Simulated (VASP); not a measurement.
The system is Sb.

```
CELL_PARAMETERS angstrom
2.15420 1.24373 3.75800
-2.15420 1.24373 3.75800
0.00000 -2.48746 3.75800
ATOMIC_POSITIONS crystal
Sb 0.76651 0.76651 0.76651
Sb 0.23349 0.23349 0.23349
```

```yaml
Program: VASP 6.6.1
Task: relaxation of cell and atoms
Functional: PBEsol-based global hybrid with 25 % exact exchange
Potentials_or_basis: VASP PAW PBE potentials, release 64 (Sb)
Cutoff: 500 eV
k_mesh: 4 × 4 × 4
Occupations: fermi-dirac, width 0.05 eV
Spin: no spin polarisation
```

At the start: pressure -2.1 GPa; volume 30.21 Å³/atom.

Problem. Where does the relaxation end?

Solution. Over 11 steps the energy falls by 11.8 meV/atom and the volume is 29.62 Å³/atom (-1.9 %); space group R-3m (No. 166, to 0.1 Å) before and after.

Step by step:
```tsv
step	energy change (eV)	largest force (eV/Å)	pressure (GPa)	volume (Å³)
1	0.0000	0.4892	-2.06	60.41
2	-0.0084	0.1327	2.43	57.08
3	-0.0197	0.1498	0.37	58.48
4	-0.0227	0.0765	0.17	58.81
5	-0.0235	0.0119	-0.01	59.10
6	-0.0235	0.0169	0.00	59.08
7	-0.0235	0.0196	0.00	59.07
8	-0.0235	0.0073	0.05	59.08
9	-0.0235	0.0215	0.14	59.12
10	-0.0236	0.0073	0.09	59.10
11	-0.0236	0.0004	-0.03	59.24
```

Final structure:
```
Sb
1.0
     2.14649    1.23927    3.71137
    -2.14649    1.23927    3.71137
     0.00000   -2.47855    3.71137
Sb
2
Cartesian
  0.0000 0.0000 8.5645
  0.0000 0.0000 2.5696
```

Caveat: the k points lie up to 0.45 Å⁻¹ apart in the final cell; the PAW data sets were made with another functional, which shifts forces and pressure a little.

The VASP run behind this (2 atoms in its input) took 9.2 min of wall time on 8 MPI ranks of Intel Xeon 6975P-C (Granite Rapids). Command: `mpirun -np 8 vasp_std > vasp.out`. The host was shared, so the time is rough.
